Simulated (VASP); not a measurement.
ZrSnSe2S2 (an interface model): single point with PBE

ZrSnSe2S2 (an interface model):

```xyz
6
Lattice="3.7127 0.0000 0.0000 -1.8563 3.2153 0.0000 0.0000 0.0000 24.3200" Properties=species:S:1:pos:R:3 pbc="T T T"
S     0.0000    2.1435    7.5996
S     1.8563    1.0718   10.5301
Sn    0.0000    0.0000    9.0640
Se    0.0000    0.0000   13.5439
Se    0.0000    2.1435   16.7666
Zr    1.8563    1.0718   15.1559
```

* Program: VASP 6.6.1
* Task: single point
* Functional: PBE
* Potentials or basis: VASP PAW PBE potentials, release 64 (S, Sn_d, Se, Zr_sv)
* Cutoff: 400 eV
* k mesh: 12 × 12 × 1
* Occupations: gaussian, width 0.04 eV
* Spin: no spin polarisation

The largest force is 0.122 eV/Å and the band gap on the k mesh is 0.14 eV (least direct gap 1.03 eV).

Forces in eV/Å, atoms in the order of the input:
```
S    0.000  0.000 -0.094
S    0.000  0.000 -0.005
Sn   0.000  0.000 -0.063
Se   0.000  0.000  0.002
Se   0.000  0.000  0.122
Zr   0.000  0.000  0.038
```

Levels at points of the mesh, in eV from the valence-band top:
```
           k point  band 23  band 24  band 25  band 26  band 27  band 28
(0.00, 0.00, 0.00)    -1.10     0.00     0.00     1.03     1.08     1.08
(0.50, 0.00, 0.00)    -1.56    -1.55    -1.06     0.14     0.41     2.72
```

It took 4.3 min on 1 thread of Intel(R) Xeon(R) Processor (Emerald Rapids) (shared host), peak memory 0.38 GiB.

Caveat: semilocal functionals underestimate gaps, and a narrow one can read as zero; spin-orbit coupling is left out, which moves the levels of the heavy elements.
